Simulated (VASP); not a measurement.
Fe: single point with PBE

The system is Fe.

```
CELL_PARAMETERS angstrom
0.00000 0.00000 -2.86048
2.86048 -2.86048 0.00000
-1.43024 -1.43024 1.43024
ATOMIC_POSITIONS crystal
Fe 0.00000 0.00000 0.00000
Fe 0.50000 0.50000 0.00000
```

- Program: VASP 6.6.1
- Task: single point
- Functional: PBE
- Potentials or basis: VASP PAW PBE potentials, release 64 (Fe)
- Cutoff: 600 eV
- k mesh: 13 × 8 × 15
- Occupations: gaussian, width 0.1 eV
- Spin: no spin polarisation
- Dipole correction: no
- Further INCAR settings: ALGO = Normal; EDIFF = 1e-06; NBANDS = 15; ISYM = 0

* Pressure: -23.0 GPa
* Band gap on the k mesh: zero (bands 8 and 9 overlap by 1.58 eV)

Levels at points of the mesh, in eV from the Fermi level:
```tsv
k point	band 4	band 5	band 6	band 7	band 8	band 9	band 10	band 11	band 12	band 13
(0.00, 0.00, 0.00)	-1.53	-1.53	-1.53	-0.06	-0.04	-0.04	0.17	0.51	1.14	7.55
(0.00, 0.50, 0.00)	-2.10	-1.72	-1.72	-0.32	-0.32	-0.27	-0.27	0.04	0.04	15.66
```

Run time: 3.9 min on 1 thread of Oxide Virtual Turin-like Processor, with other jobs on the host, peak memory 0.35 GiB.

Caveat: the cell stands under tension; the run has no spin polarisation. Spin polarisation is off, so any magnetic state and its effect on volume and gap are missing.
